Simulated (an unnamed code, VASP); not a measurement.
## Mg in VASP and in the unnamed code

POSCAR

```
Mg
1.0
   -1.4765000000      1.4765000000      1.4765000000
    1.4765000000     -1.4765000000      1.4765000000
    1.4765000000      1.4765000000     -1.4765000000
Mg
1
Direct
    0.0000000000      0.0000000000      0.0000000000
```

Contents of INCAR.step1:

```
SYSTEM = Mg
ALGO     = Normal         ! electronic algorithm
EDIFF    = 1E-4           ! SCF threshold, eV
ENCUT    = 600            ! plane-wave cutoff, eV
GGA      = PE             ! functional
ISMEAR   = -1             ! smearing method
LASPH    = .True.         ! aspherical terms in the spheres
LCHARG   = .False.        ! write CHGCAR
LREAL    = .False.        ! projectors in reciprocal space
LWAVE    = .True.         ! write WAVECAR
NELM     = 60             ! most SCF steps
PREC     = Accurate       ! precision mode
SIGMA    = 0.1            ! smearing width, eV
```

Contents of INCAR.step2:

```
SYSTEM = Mg
ALGO     = Normal         ! electronic algorithm
EDIFF    = 1E-6           ! SCF threshold, eV
EDIFFG   = -0.002         ! ionic threshold
ENCUT    = 600            ! plane-wave cutoff, eV
IBRION   = 2              ! ionic algorithm
ISIF     = 3              ! what is computed and relaxed
ISMEAR   = -1             ! smearing method
ISTART   = 1            
LASPH    = .True.         ! aspherical terms in the spheres
LCHARG   = .False.        ! write CHGCAR
LMIXTAU  = .True.       
LREAL    = .False.        ! projectors in reciprocal space
LWAVE    = .False.        ! write WAVECAR
METAGGA  = R2SCAN         ! meta-GGA
NELM     = 60             ! most SCF steps
NSW      = 100            ! ionic steps
PREC     = Accurate       ! precision mode
SIGMA    = 0.1            ! smearing width, eV
```

KPOINTS

```
k-points
0
Gamma
  24 24 24
  0 0 0
```

Input for the unnamed code:

```yaml
crystal:
  lattice:
    - [-1.4765, 1.4765, 1.4765]
    - [1.4765, -1.4765, 1.4765]
    - [1.4765, 1.4765, -1.4765]
  atoms:
    - { symbol: Mg, position: [0.0, 0.0, 0.0] }
kpoints:
  mp_grid: { grid: [24, 24, 24] }
scf:
  occupations: { method: fermi_dirac, width: 0.1 }
hamiltonian:
  xc: r2scan
  pseudopotentials: { kind: paw }
relax:
  f_tol: 0.002
  max_steps: 80
  cell: {}
output:
  forces: true
  stress: true
```

Alike in both runs: task relaxation of cell and atoms; functional r2SCAN; k mesh 24 × 24 × 24; occupations fermi-dirac, width 0.1 eV; no spin polarisation.

|  | VASP | unnamed code |
| --- | --- | --- |
| version | VASP 6.6.1 | unnamed code |
| potentials or method | VASP PAW PBE potentials, release 64 (Mg) | PAW with the unnamed code's default frozen-core files, scalar-relativistic |
| plane-wave cutoff (eV) | 600 | 500 |
| valence electrons in the cell | 2 | 10 |

```tsv
	VASP	unnamed code	unnamed code less VASP
relaxed volume (Å³/atom)	22.38	22.52	+0.136
relaxed cell length with the largest relative difference (Å)	3.075	3.081	+0.0062
```

VASP's potentials were made for PBE, not for r2SCAN. VASP's potentials hold 2 valence electrons a cell and the unnamed code's 10, so a difference there can come from the potentials and not from the codes.

Noted on VASP's run: the volume moved by over 15 %.

Cost of the runs:

|  | VASP | unnamed code |
| --- | --- | --- |
| wall time | not given | 75 s |
| run on | 1 core | 1 thread |
| processor | Intel Xeon 6975P-C (Granite Rapids) | AMD EPYC 7R43 (Zen 3) |
| launch command | `mpirun -np 1 vasp_std > vasp.out` | `dft run input.yaml --threads 1 --pin off --max-ram 2560MiB --backend cpu --events-out ev --progress --plain --runs-dir out` |

Each run was timed once on a shared host, so it is rough. The unnamed code's time covers its whole relaxation, of 9 steps. The unnamed code was a development build. These times show the scale of the cost.
